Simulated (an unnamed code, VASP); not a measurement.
## YbN: VASP beside the unnamed code

```xyz
2
Lattice="2.9097 0.0000 0.0000 0.0000 2.9097 0.0000 0.0000 0.0000 2.9097" Properties=species:S:1:pos:R:3 pbc="T T T"
Yb    0.0000    0.0000    0.0000
N     1.4548    1.4548    1.4548
```

Alike in both runs: task single point; functional LDA; k mesh 6 × 6 × 6; occupations gaussian, width 0.05 eV; collinear spin; Hubbard terms Yb f U = 5.0 eV.

```csv
,VASP,unnamed code
version,VASP 6.6.1,unnamed code
potentials or method,"VASP PAW PBE potentials, release 64 (Yb, N)",unnamed-code PAW
plane-wave cutoff (eV),520,420
valence electrons in the cell,29,29
```

|  | VASP | unnamed code | unnamed code less VASP |
| --- | --- | --- | --- |
| gap on the k mesh at the Fermi level (eV) | none | none | - |
| pressure (GPa) | -6.3 | -1.3 | +4.99 |
| net moment per atom (μB) | 0.45 | 0.39 | -0.061 |
| size of the moment on the site where the two differ most (μB) | 0.56 | 0.44 | -0.114 |

VASP's potentials were made for PBE, not for LDA. LDA's correlation is that of Perdew and Zunger in VASP and of Perdew and Wang (1992) in the unnamed code. Site moments also hang on the region over which each program counts them. The programs project onto different local orbitals, so the same U acts differently, and such runs can settle in different states. A gap of «none» marks a metal or a gap that the smearing closes.

Neither program's run includes spin-orbit coupling. Noted on the unnamed code's run: the magnetic or orbital state may not be the lowest.

Run times:

|  | VASP | unnamed code |
| --- | --- | --- |
| wall time | not given | 6.5 s |
| run on | 1 core | 2 threads |
| processor | AMD EPYC 7R13 (Zen 3) | Intel Xeon 6975P-C (Granite Rapids) |
| launch command | `mpirun -np 1 vasp_std > vasp.out` | `dft run input.yaml --threads 2 --pin off --max-ram 5632MiB --backend cpu --events-out ev --progress --plain --runs-dir out` |

Each time is that of a single run on a shared host, so it is rough. A run may also have computed things that aren't shown. The unnamed code was a development build. These times show the scale of the cost.
